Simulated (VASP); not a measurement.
Here is a VASP 6.6.1 calculation.

INCAR

```
ALGO = Normal
EDIFF = 1E-6
ENCUT = 520
GGA = PE
GGA_COMPAT = False
ISIF = 2
ISMEAR = -1
LASPH = True
LCHARG = False
LREAL = False
LWAVE = False
NBANDS = 106
NELECT = 176.0
NELM = 120
PREC = Accurate
SIGMA = 0.01
```

Contents of KPOINTS:

```
k-points
0
Gamma
  1 1 1
```

File POSCAR:

```
Ti7SiO15
1.0
    4.6435389800      4.6435389800      0.0000000000
   -4.6435389800      4.6435389800      0.0000000000
    0.0000000000      0.0000000000      5.9273749100
Ti Si O
7 1 15
Direct
    0.0002026472      0.5086835731     -0.0417108760
    0.4902155468     -0.0083177939     -0.0328074406
    0.0000570685      0.0022459163      0.2090770398
    0.0002813587      0.5134640864      0.4616060299
    0.5047846072     -0.0246320749      0.4526725643
   -0.0063337468      0.0182666713      0.7112376160
    0.5000131387      0.4683603410      0.7264897303
    0.5019219199      0.4844070459      0.2896248383
    0.2273302764      0.5206231735      0.2800379637
    0.6978189510     -0.0195235790      0.2462612914
   -0.0005298760      0.2118251842      0.0180592592
    0.0022291188      0.7981574002      0.0133359204
    0.4976536237      0.3962451931      0.0269006099
    0.3037314871     -0.0169945811      0.2501699357
    0.7731127090      0.5212367142      0.2767147388
    0.2049919262      0.5050320478      0.7579252314
    0.6942577663      0.0009667196      0.7763819684
   -0.0044645905      0.2146295109      0.5039504073
    0.5009476630      0.6839714308      0.5121855874
   -0.0029703638      0.8074451439      0.5249290027
    0.5020466093      0.2872496615      0.4884798151
    0.2959787795      0.0047364736      0.7705522376
    0.7932613500      0.5056563561      0.7619222790
```

Potentials or basis: VASP PAW PBE potentials, release 64 (Ti_sv, Si, O).

Command:

```bash
$ cat potpaw_PBE.64/Ti_sv/POTCAR potpaw_PBE.64/Si/POTCAR potpaw_PBE.64/O/POTCAR > POTCAR
$ mpirun -np 1 vasp_gam > vasp.out
```

Task: Predict the largest force.

Result: 1.746 eV/Å.

Forces on the atoms (eV/Å):
```
Ti  -0.019  0.001  0.119
Ti  -1.139  1.183  0.340
Ti  -0.030  0.031  0.107
Ti   0.016 -0.028  0.036
Ti   0.123 -0.145  0.252
Ti   0.088 -0.069  0.117
Ti  -0.031 -0.008  0.136
Si   0.126 -0.173 -0.133
O    0.039  0.150 -0.190
O    0.024  0.140  0.022
O   -0.074  0.079 -0.053
O   -0.011 -0.002 -0.114
O    1.252 -1.215  0.078
O   -0.150 -0.045  0.079
O   -0.128 -0.025 -0.180
O    0.007  0.132 -0.014
O    0.109  0.146 -0.177
O   -0.064  0.064 -0.033
O    0.011 -0.003 -0.160
O    0.089 -0.090 -0.134
O    0.026 -0.029  0.144
O   -0.145 -0.107 -0.228
O   -0.120  0.013 -0.016
```

Caveat: the k points lie up to 1.06 Å⁻¹ apart; the cell carries a net charge on a neutralising background, which shifts energy and pressure.

Cost: the PBE single point behind this (23 atoms in its input) took 34 s of wall time on one MPI rank of AMD EPYC 9R45 (Zen 5). The host was shared with other jobs, which can slow a run.
